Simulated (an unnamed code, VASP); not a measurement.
MoS2: VASP beside the unnamed code

Contents of INCAR:

```
ALGO = Normal ; EDIFF = 1E-7
ENCUT = 520 ; GGA = PE
ISIF = 2 ; ISMEAR = 0
IVDW = 12 ; LASPH = T
LCHARG = T ; LELF = T
LREAL = F ; LVHAR = T
LWAVE = F ; NBANDS = 35
NELM = 60 ; PREC = Accurate
SIGMA = 0.05
```

Contents of KPOINTS:

```
k-points
0
Gamma
  12 12 4
```

File POSCAR:

```
MoS2
1.0
    3.0706239931      0.0000000000      0.0000000000
   -1.5353119966      2.6592383835      0.0000000000
    0.0000000000      0.0000000000     11.7894728657
Mo S
2 4
Direct
    0.1110658068      0.6666666667      0.2500000000
    0.8889341932      0.3333333333      0.7500000000
    0.5540821037      0.6666666667      0.6204968003
    0.4459178963      0.3333333333      0.1204968003
    0.5540821037      0.6666666667      0.8795031997
    0.4459178963      0.3333333333      0.3795031997
```

Input for the unnamed code:

```yaml
crystal:
  lattice:
    - [3.0706239931, 0.0, 0.0]
    - [-1.5353119966, 2.6592383835, 0.0]
    - [0.0, 0.0, 11.7894728657]
  atoms:
    - { symbol: Mo, position: [0.1110658068, 0.6666666667, 0.25] }
    - { symbol: Mo, position: [0.8889341932, 0.3333333333, 0.75] }
    - { symbol: S, position: [0.5540821037, 0.6666666667, 0.6204968003] }
    - { symbol: S, position: [0.4459178963, 0.3333333333, 0.1204968003] }
    - { symbol: S, position: [0.5540821037, 0.6666666667, 0.8795031997] }
    - { symbol: S, position: [0.4459178963, 0.3333333333, 0.3795031997] }
basis:
  ecutwfc: 420
kpoints:
  mp_grid: { grid: [12, 12, 4] }
hamiltonian:
  xc: pbe
  pseudopotentials: { kind: paw, paw: { folder: soft_1 } }
  dispersion: d3bj
scf:
  occupations: { method: gaussian, width: 0.05 }
output:
  forces: true
  stress: true
  eigenvalues: true
```

Change from the starting cell: mode 4 frozen in at -0.700 Å, equal normal strain along x, y and z -0.0250.

Alike in both runs: task single point; functional PBE; dispersion D3(BJ); k mesh 12 × 12 × 4; occupations gaussian, width 0.05 eV; no spin polarisation.

|  | VASP | unnamed code |
| --- | --- | --- |
| version | VASP 6.6.1 | unnamed code |
| potentials or method | VASP PAW PBE potentials, release 64 (Mo_sv, S) | scalar-relativistic, plane waves, PAW |
| plane-wave cutoff (eV) | 520 | 420 |
| valence electrons in the cell | 52 | 52 |

```tsv
	VASP	unnamed code	unnamed code less VASP
gap on the k mesh at the Fermi level (eV)	0.60	0.59	-0.018
least direct gap on the mesh (eV)	1.72	1.70	-0.024
pressure (GPa)	15.2	15.4	+0.21
traceless stress, the component that is largest in VASP (GPa)	2.92	2.97	+0.052
rms of the force components (eV/Å)	0.492	0.503	+0.0112
```

Atom by atom the forces differ by 0.011 eV/Å (rms over components).

How long it took:

- unnamed code: 37 s of wall time on 2 threads of an Arm Neoverse N1, started by `dft run input.yaml --threads 2 --pin off --max-ram 4096MiB --backend cpu --events-out ev --progress --plain --runs-dir out`.

Each time is that of a single run on a shared host, so it is rough. A run may also have computed things that aren't shown. The unnamed code was a development build. These times show the scale of the cost.
